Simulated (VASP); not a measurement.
# SrO (I4/mmm) in VASP: single point with HSE06

Aim: the single point of SrO with HSE06.

All numbers are computed with VASP 6.6.1; they aren't measurements. Logs are shortened: lines on timing, memory, paths and dates and some standing lists are left out, and cuts for length are marked.

### Step 1. The cell of the first run

The structure is tetragonal, space group I4/mmm (No. 139). The conventional cell has a = 3.649 Å, b = 3.649 Å, c = 5.372 Å, α = 90.00°, β = 90.00°, γ = 90.00°. Within 3.4 Å of Sr (site symmetry 4/mmm) lie 6 O at 2.58 to 2.69 Å. Within 3.4 Å of O (site symmetry 4/mmm) lie 6 Sr at 2.58 to 2.69 Å.

### Step 2. Single point, HSE06 (uniaxial x strain +4.1%)

POSCAR reads:

```
SrO
1.0
    0.0000000000      2.5798923266      2.5798923266
    2.6861838904      0.0000000000      2.5798923266
    2.6861838904      2.5798923266      0.0000000000
Sr O
1 1
Direct
    0.0000000000      0.0000000000      0.0000000000
    0.5000000000      0.5000000000      0.5000000000
```

INCAR.step1 reads:

```
SYSTEM = SrO
ALGO = Normal
EDIFF = 1E-5
ENCUT = 520
GGA = PE
ISIF = 2
ISMEAR = 0
LASPH = .TRUE.
LCHARG = .FALSE.
LREAL = .FALSE.
LWAVE = .TRUE.
NBANDS = 15
NELM = 80
PREC = Accurate
SIGMA = 0.01
```

INCAR.step2 reads:

```
SYSTEM = SrO
ALGO = Normal
EDIFF = 1E-7
ENCUT = 520
GGA = PE
HFSCREEN = 0.2079
ISIF = 2
ISMEAR = 0
ISTART = 1
LASPH = .TRUE.
LCHARG = .FALSE.
LHFCALC = .TRUE.
LREAL = .FALSE.
LWAVE = .FALSE.
NBANDS = 15
NELM = 80
PREC = Accurate
PRECFOCK = Normal
SIGMA = 0.01
```

KPOINTS reads:

```
k-points
0
G
  6 6 6
  0 0 0
```

Potentials or basis: VASP PAW PBE potentials, release 64 (Sr_sv, O).

On the command line:

```console
cat potpaw_PBE.64/Sr_sv/POTCAR potpaw_PBE.64/O/POTCAR > POTCAR
cp INCAR.step1 INCAR
mpirun -np 1 vasp_std > vasp.out
cp INCAR.step2 INCAR
mpirun -np 1 vasp_std > vasp.out
```

OUTCAR:

```text
SYSTEM = SrO
   EDIFF = 1E-7
   ENCUT = 520
   GGA = PE
   HFSCREEN = 0.2079
   ISIF = 2
   ISMEAR = 0
   ISTART = 1
   LASPH = .TRUE.
   LHFCALC = .TRUE.
   LREAL = .FALSE.
   NELM = 80
   PREC = Accurate
   PRECFOCK = Normal

 ion  position               nearest neighbor table
   1  0.000  0.000  0.000-   2 2.58   2 2.58   2 2.58   2 2.58   2 2.69   2 2.69
   2  0.500  0.500  0.500-   1 2.58   1 2.58   1 2.58   1 2.58   1 2.69   1 2.69

  LATTYP: Found a body centered tetragonal cell.
 ALAT       =     3.6485187177
 C/A-ratio  =     1.4724791611

  Lattice vectors:

 A1 = (   2.6861838904,   0.0000000000,   2.5798923266)
 A2 = (   2.6861838904,   0.0000000000,  -2.5798923266)
 A3 = (  -2.6861838904,   2.5798923266,   0.0000000000)

Analysis of symmetry for initial positions (statically):
=====================================================================
 Subroutine PRICEL returns:
 Original cell was already a primitive cell.

 Routine SETGRP: Setting up the symmetry group for a
 body centered tetragonal supercell.

 Subroutine GETGRP returns: Found 16 space group operations
 (whereof 16 operations were pure point group operations)
 out of a pool of 16 trial point group operations.

The static configuration has the point symmetry D_4h.

Analysis of symmetry for dynamics (positions and initial velocities):
=====================================================================
 Subroutine PRICEL returns:
 Original cell was already a primitive cell.

 Routine SETGRP: Setting up the symmetry group for a
 body centered tetragonal supercell.

 Subroutine GETGRP returns: Found 16 space group operations
 (whereof 16 operations were pure point group operations)
 out of a pool of 16 trial point group operations.

The dynamic configuration has the point symmetry D_4h.

 Subroutine INISYM returns: Found 16 space group operations
 (whereof 16 operations are pure point group operations),
 and found     1 'primitive' translations

----------------------------------------------------------------------------------------

                                     Primitive cell

  volume of cell :      35.7576

  direct lattice vectors                    reciprocal lattice vectors
     0.000000000  2.579892327  2.579892327    -0.186137666  0.193806538  0.193806538
     2.686183890  0.000000000  2.579892327     0.186137666 -0.193806538  0.193806538
[... 97 lines left out ...]
   NUPDOWN=      -1.0000    fix difference up-down
   EMIN   =  10.00;   EMAX   =-10.00  energy-range for DOS
   EFERMI =   0.00;   METHOD = LEGACY
   ISMEAR =     0;   SIGMA  =   0.01  broadening in eV -4-tet -1-fermi 0-gaus
   EFERMI_NEDOS =   21; number of points for ismear=-14 and -15
   IALGO  =     38    algorithm
   IMIX   =      1    mixing-type and parameters
     AMIX     =   0.40;   BMIX     =  1.00
     AMIX_MAG =   1.60;   BMIX_MAG =  1.00
  volume/ion in A,a.u.               =      17.88       120.65
  Fermi-wavevector in a.u.,A,eV,Ry     =   1.252156  2.366232 21.332510  1.567895
  Thomas-Fermi vector in A             =   2.386070
   LORBIT       =      0    0 simple, 1 ext, 2 COOP (PROOUT), +10 PAW based schemes
   GGA     = PE    functional components
   LHFCALC =     T    Hartree Fock is set to
   PRECFOCK=normal    Normal, Fast or Accurate (Low or Medium for compatibility)
   ENCUT4O =  -1.0   cutoff for four orbital integrals eV
   NKREDX  =     1    reduce k-point grid by
   NKREDY  =     1    reduce k-point grid by
   NKREDZ  =     1    reduce k-point grid by
   AEXX    =    0.2500 exact exchange contribution
   HFSCREEN=    0.2079 screening length (either q_TF or 0.3 A-1)
   HFSCREENC=   0.2079 screening length for correlation (either q_TF or 0.3 A-1)
   ENCUTFOCK=  -1.0 apply spherical cutoff to Coloumb kernel
   IVDW    =     0    specifies the selected vdW correction
   LEPSILON=     F    determine dielectric tensor
   LRPA    =     F    only Hartree local field effects (RPA)
 non-spin polarized calculation
 Gauss-broadening in eV      SIGMA  =   0.01
  energy-cutoff  :      520.00
  volume of cell :       35.76
 maximum number of plane-waves:       978
  NGX = 24; NGY = 24; NGZ = 24

 number of electron      16.0000002 magnetization

 Free energy of the ion-electron system (eV)
  ---------------------------------------------------
  ext. energy  EPLUGINS =         0.00000000
  ---------------------------------------------------
  free energy    TOTEN  =       -14.15892245 eV

  energy without entropy =      -14.15892245  energy(sigma->0) =      -14.15892245

 E-fermi :   0.5823     XC(G=0):  -8.0750

 val. band max:        0.4101142202   @ k =   0.0000   0.0000   0.0000
 cond. band min:       5.0900228583   @ k =   0.5000   0.5000   0.0000
 fundamental gap:      4.6799086380
 Fermi energy:         0.5822622633

 k-point     1 :       0.0000    0.0000    0.0000
  band No.  band energies     occupation
      1     -34.1374      2.00000
      2     -16.1211      2.00000
      3     -14.5601      2.00000
      4     -14.5281      2.00000
      5     -14.5281      2.00000
      6       0.3315      2.00000
      7       0.4101      2.00000
      8       0.4101      2.00000
      9       5.4298      0.00000
     10       7.9268      0.00000
     11       8.2303      0.00000
     12       8.2303      0.00000
     13      10.0505      0.00000
     14      10.5287      0.00000
[... 401 lines left out ...]
      2     -16.8057      2.00000
      3     -15.0229      2.00000
      4     -14.8805      2.00000
      5     -14.1638      2.00000
      6      -0.8815      2.00000
      7      -0.2641      2.00000
      8      -0.2157      2.00000
      9       7.8859      0.00000
     10       7.9782      0.00000
     11      10.9645      0.00000
     12      12.1543      0.00000
     13      13.0335      0.00000
     14      14.8256      0.00000
     15      15.5126      0.00000

 [... further k-points ...]
[... 5 lines left out ...]
  --------------------------------------------------------------------------------------
  -------------------------------------------------------------------------------------
  Total       -1.2179270     -0.3795060     -0.3795060      0.0000000      0.0000000     -0.0000000
  in kB      -54.5711284    -17.0043617    -17.0043617      0.0000000      0.0000000     -0.0000000
  external PRESSURE =     -29.5266173 kB  Pullay stress =       0.0000000 kB

 VOLUME and BASIS-vectors are now :
 -----------------------------------------------------------------------------
  energy-cutoff  :      520.00
  volume of cell :       35.76
      direct lattice vectors                 reciprocal lattice vectors
     0.000000000  2.579892327  2.579892327    -0.186137666  0.193806538  0.193806538
     2.686183890  0.000000000  2.579892327     0.186137666 -0.193806538  0.193806538
     2.686183890  2.579892327  0.000000000     0.186137666  0.193806538 -0.193806538

 POSITION                                       TOTAL-FORCE (eV/Angst)
 -----------------------------------------------------------------------------------
      0.00000      0.00000      0.00000        -0.000000      0.000000      0.000000
      2.68618      2.57989      2.57989         0.000000      0.000000      0.000000
 -----------------------------------------------------------------------------------
    total drift:                               -0.000001     -0.000000      0.000000

  FREE ENERGIE OF THE ION-ELECTRON SYSTEM (eV)
  ---------------------------------------------------
  free  energy   TOTEN  =       -14.1589224485 eV

  energy  without entropy=      -14.1589224485  energy(sigma->0) =      -14.15892245
```

OUTCAR.step1:

```text
SYSTEM = SrO
   EDIFF = 1E-5
   ENCUT = 520
   GGA = PE
   ISIF = 2
   ISMEAR = 0
[... 655 lines left out ...]
      0.00000      0.00000      0.00000         0.000000     -0.000000      0.000000
      2.68618      2.57989      2.57989         0.000000      0.000000      0.000000
 -----------------------------------------------------------------------------------
    total drift:                                0.000000      0.000000      0.000000

  FREE ENERGIE OF THE ION-ELECTRON SYSTEM (eV)
  ---------------------------------------------------
  free  energy   TOTEN  =       -12.0412737540 eV

  energy  without entropy=      -12.0412737540  energy(sigma->0) =      -12.04127375
```

OSZICAR.step1:

```text
N       E                     dE             d eps       ncg     rms          rms(c)
DAV:   1     0.663560319800E+02    0.66356E+02   -0.83756E+03   900   0.104E+03
DAV:   2    -0.110827945807E+02   -0.77439E+02   -0.70690E+02  1247   0.215E+02
DAV:   3    -0.141991580459E+02   -0.31164E+01   -0.30969E+01  1165   0.384E+01
DAV:   4    -0.142515179574E+02   -0.52360E-01   -0.52355E-01  1162   0.492E+00
DAV:   5    -0.142524855814E+02   -0.96762E-03   -0.96760E-03  1115   0.482E-01    0.152E+01
DAV:   6    -0.122086424585E+02    0.20438E+01   -0.69360E+00   907   0.192E+01    0.178E+01
DAV:   7    -0.120510013860E+02    0.15764E+00   -0.33980E-01  1047   0.504E+00    0.103E+01
DAV:   8    -0.120394933915E+02    0.11508E-01   -0.12397E-01  1173   0.355E+00    0.379E-01
DAV:   9    -0.120406242860E+02   -0.11309E-02   -0.64669E-03  1114   0.514E-01    0.237E-01
DAV:  10    -0.120410853541E+02   -0.46107E-03   -0.43032E-04   984   0.197E-01    0.910E-02
DAV:  11    -0.120412534117E+02   -0.16806E-03   -0.17719E-04   963   0.974E-02    0.285E-02
DAV:  12    -0.120412740993E+02   -0.20688E-04   -0.30716E-05   976   0.396E-02    0.236E-02
DAV:  13    -0.120412737540E+02    0.34528E-06   -0.14764E-06   639   0.115E-02
   1 F= -.12041274E+02 E0= -.12041274E+02  d E =-.102794E-50
```

It took 2.1 h on 1 thread of Oxide Virtual Turin-like, shared host; peak memory 0.26 GiB.

What came out:

```yaml
Free_energy: -14.1589 eV
Pressure: -3.0 GPa
Band_gap_on_the_k_mesh: 4.68 eV (least direct gap 4.81 eV)
```

Stress tensor (GPa, compression positive):
```
-5.46  0.00  0.00
 0.00 -1.70  0.00
 0.00  0.00 -1.70
```

Levels at points of the mesh, in eV from the valence-band top:
| k point | band 5 | band 6 | band 7 | band 8 | band 9 | band 10 | band 11 | band 12 |
| --- | --- | --- | --- | --- | --- | --- | --- | --- |
| (0.00, 0.00, 0.00) | -14.94 | -0.08 | 0.00 | 0.00 | 5.02 | 7.52 | 7.82 | 7.82 |
| (0.50, 0.00, 0.00) | -13.95 | -2.20 | -1.15 | -1.12 | 7.97 | 9.51 | 10.35 | 10.41 |
| (0.50, 0.50, 0.00) | -15.28 | -0.52 | -0.23 | -0.13 | 4.68 | 9.11 | 11.68 | 11.68 |
| (0.00, 0.50, 0.50) | -15.23 | -0.72 | -0.12 | -0.12 | 4.82 | 9.14 | 11.53 | 11.69 |

Caveat: the cell differs from its parent crystal (uniaxial x strain +4.1%); the PAW data sets were made with another functional, which shifts forces and pressure a little. A k mesh can miss the band edges.
